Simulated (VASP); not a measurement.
Write the native input for VASP 6.6.1 that does the following.

```
Task                   : single point
Functional             : PBEsol
Potentials or basis    : VASP PAW PBE potentials, release 64 (Al, Pt)
Cutoff                 : 520 eV
k mesh                 : 8 × 8 × 8
Occupations            : gaussian, width 0.1 eV
Spin                   : no spin polarisation
Dipole correction      : no
Further INCAR settings : ALGO = Fast; EDIFF = 1e-07; NBANDS = 36
```

The structure of AlPt lies in POSCAR:

```
AlPt
1.0
    4.9639895205      0.0000000000      0.0000000000
    0.0000000000      4.9639895205      0.0000000000
    0.0000000000      0.0000000000      4.9639895205
Al Pt
4 4
Direct
    0.8434867351      0.8434867351      0.8434867351
    0.6565132649      0.1565132649      0.3434867351
    0.3434867351      0.6565132649      0.1565132649
    0.1565132649      0.3434867351      0.6565132649
    0.1540768092      0.1540768092      0.1540768092
    0.3459231908      0.8459231908      0.6540768092
    0.6540768092      0.3459231908      0.8459231908
    0.8459231908      0.6540768092      0.3459231908
```

One way to write it, as run:

INCAR

```
SYSTEM = AlPt
  ALGO = Fast
  EDIFF = 1E-7
  ENCUT = 520
  GGA = PS
  ISIF = 2
  ISMEAR = 0
  LASPH = .True.
  LCHARG = .True.
  LELF = .True.
  LREAL = .False.
  LVHAR = .True.
  LWAVE = .False.
  NBANDS = 36
  NELM = 80
  PREC = Accurate
  SIGMA = 0.1
```

KPOINTS

```
k-points
0
Gamma
  8 8 8
  0 0 0
```

Potentials or basis: VASP PAW PBE potentials, release 64 (Al, Pt).

The run is started by

```bash
$ cat potpaw_PBE.64/Al/POTCAR potpaw_PBE.64/Pt/POTCAR > POTCAR
$ mpirun -np 1 vasp_std > vasp.out
```

Results of the run:

```json
{"Pressure": "-10.4 GPa", "Largest force": "0.009 eV/Å", "Band gap on the k mesh": "zero (bands 26 and 27 overlap by 1.16 eV)"}
```

Caveat: the cell stands under tension; the PAW data sets were made with another functional, which shifts forces and pressure a little; spin-orbit coupling is left out, which moves the levels of the heavy elements.

Run time: 3.3 min on 1 thread of AMD EPYC 7R13 Processor (Zen 3) (shared host), peak memory 0.3 GiB.
